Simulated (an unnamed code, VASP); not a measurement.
# Sr in VASP and in the unnamed code

File INCAR:

```
PREC     = Accurate       # precision mode
ENCUT    = 500            # plane-wave cutoff, eV
EDIFF    = 1E-6           # SCF threshold, eV
ISMEAR   = -1             # smearing method
SIGMA    = 0.01           # smearing width, eV
LREAL    = False          # projectors in reciprocal space
LASPH    = True           # aspherical terms in the spheres
NELM     = 120            # most SCF steps
ALGO     = Normal         # electronic algorithm
ISIF     = 2              # what is computed and relaxed
LWAVE    = False          # write WAVECAR
LCHARG   = False          # write CHGCAR
GGA      = CA             # functional
NBANDS   = 11             # bands
GGA_COMPAT= False
```

File KPOINTS:

```
Automatic mesh
0
Gamma
  9 9 9
```

The input POSCAR:

```
Sr
1.0
    0.0000000000      2.9028949114      2.9028949114
    2.9028949114      0.0000000000      2.9028949114
    2.9028949114      2.9028949114      0.0000000000
Sr
1
Direct
    0.0000000000      0.0000000000      0.0000000000
```

Input for the unnamed code:

```yaml
crystal:
  lattice:
    - [0.0, 2.9028949114, 2.9028949114]
    - [2.9028949114, 0.0, 2.9028949114]
    - [2.9028949114, 2.9028949114, 0.0]
  atoms:
    - { symbol: Sr, position: [0.0, 0.0, 0.0] }
hamiltonian:
  xc: lda
  pseudopotentials:
    kind: paw
    paw:
      Sr: "pseudopotentials/Sr.paw"
basis:
  ecutwfc: 420
  fft_grid_basis: typed
kpoints:
  mp_grid: { grid: [9, 9, 9], shift: [0, 0, 0] }
magnetization:
  spin_polarized: false
scf:
  occupations: { method: fermi_dirac, width: 0.01 }
  lower_state_search: "off"
output:
  stress: true
```

Alike in both runs: task single point; functional LDA; k mesh 9 × 9 × 9; occupations fermi-dirac, width 0.01 eV; no spin polarisation.

```csv
,VASP,unnamed code
version,VASP 6.6.1,unnamed code
potentials or method,"VASP PAW LDA potentials, release 64 (Sr_sv), cutoff 500 eV","plane waves (420 eV) with PAW, scalar-relativistic"
valence electrons in the cell,10,10
```

|  | VASP | unnamed code | unnamed code less VASP |
| --- | --- | --- | --- |
| pressure (GPa) | 0.0 | 0.0 | 0.00 |

LDA's correlation is that of Perdew and Zunger in VASP and of Perdew and Wang (1992) in the unnamed code.

Cost of the runs:

|  | VASP | unnamed code |
| --- | --- | --- |
| wall time | not given | 0.67 s |
| run on | 1 core | 2 threads |
| processor | Intel Xeon 6975P-C (Granite Rapids) | Arm Neoverse V1 |
| launch command | `mpirun -np 1 vasp_std > vasp.out` | `dft run input.yaml --threads 2 --pin off --max-ram 5120MiB --backend cpu --events-out ev --progress --plain --runs-dir out` |

Each time is that of a single run on a shared host, so it is rough. A run may also have computed things that aren't shown. The unnamed code was a development build.
